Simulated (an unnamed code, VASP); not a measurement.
# CdF2 in VASP and in the unnamed code

```xyz
3
Lattice="0.0802 2.7927 2.8042 2.7927 0.0802 2.8042 2.7652 2.7652 0.1078" Properties=species:S:1:pos:R:3 pbc="T T T"
Cd    0.0874    0.0874    0.0474
F     1.3497    1.3497    1.3536
F     4.2011    4.2011    4.3150
```

Alike in both runs: task single point; functional PBEsol; k mesh 8 × 8 × 8; occupations gaussian, width 0.02 eV; no spin polarisation.

```csv
,VASP,unnamed code
version,VASP 6.6.1,unnamed code
potentials or method,"VASP PAW PBE potentials, release 64 (Cd_sv_GW, F)","scalar-relativistic, plane waves, PAW"
plane-wave cutoff (eV),700,420
valence electrons in the cell,34,34
```

|  | VASP | unnamed code | unnamed code less VASP |
| --- | --- | --- | --- |
| gap on the k mesh at the Fermi level (eV) | 2.78 | 2.79 | +0.011 |
| least direct gap on the mesh (eV) | 3.24 | 3.25 | +0.009 |
| pressure (GPa) | -3.6 | -3.2 | +0.36 |
| traceless stress, the component that is largest in VASP (GPa) | 1.32 | 1.28 | -0.043 |
| rms of the force components (eV/Å) | 0.408 | 0.402 | -0.0061 |

VASP's potentials were made for PBE, not for PBEsol. Atom by atom the forces differ by 0.007 eV/Å (rms over components).
